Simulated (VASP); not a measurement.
Input of a VASP 6.6.1 run:

The input POSCAR:

```
PbO2
1.0
   -2.1121556490      2.1121556490      5.3740227599
    2.1121556490     -2.1121556490      5.3740227599
    2.1121556490      2.1121556490     -5.3740227599
Pb O
2 4
Direct
    0.0000000000      0.0000000000      0.0000000000
    0.7500000000      0.2500000000      0.5000000000
    0.9520558621      0.4520558621      0.5000000000
    0.2020558621      0.2020558621      0.0000000000
    0.5479441379      0.0479441379      0.5000000000
    0.7979441379      0.7979441379      0.0000000000
```

INCAR.step1

```
SYSTEM = PbO2
PREC = Accurate
ENCUT = 520
ISMEAR = 0
SIGMA = 0.1
LREAL = .FALSE.
LASPH = .TRUE.
NELM = 100
NBANDS = 35
GGA = PE
ALGO = Normal
EDIFF = 1E-4
LWAVE = .TRUE.
LCHARG = .FALSE.
```

INCAR.step2

```
SYSTEM = PbO2
PREC = Accurate
ENCUT = 520
EDIFF = 1E-7
ISMEAR = 0
SIGMA = 0.1
LREAL = .FALSE.
LASPH = .TRUE.
NELM = 100
ALGO = Normal
ISIF = 2
LWAVE = .FALSE.
LCHARG = .FALSE.
METAGGA = R2SCAN
LMIXTAU = .TRUE.
NBANDS = 35
ISTART = 1
```

Contents of KPOINTS:

```
regular mesh
0
G
  8 8 8
  0 0 0
```

Potentials or basis: VASP PAW PBE potentials, release 64 (Pb_d, O).

Command:

```bash
$ cat potpaw_PBE.64/Pb_d/POTCAR potpaw_PBE.64/O/POTCAR > POTCAR
$ cp INCAR.step1 INCAR
$ mpirun -np 1 vasp_std > vasp.out
$ cp INCAR.step2 INCAR
$ mpirun -np 1 vasp_std > vasp.out
```

(1) What does it give for the largest force?

(2) Estimate the pressure.

(3) What does it give for the band gap on the k mesh?

## Answers

(1) 0.038 eV/Å.

(2) 1.0 GPa.

(3) 0.15 eV (least direct gap 0.54 eV).

Caveat: the PAW data sets were made with another functional, which shifts forces and pressure a little; spin-orbit coupling is left out, which moves the levels of the heavy elements.

The r2SCAN single point behind this (6 atoms in its input) took 25 min on one MPI rank of Intel Xeon Platinum 8259CL (Skylake/Cascade Lake). The host was shared, so the time is rough.
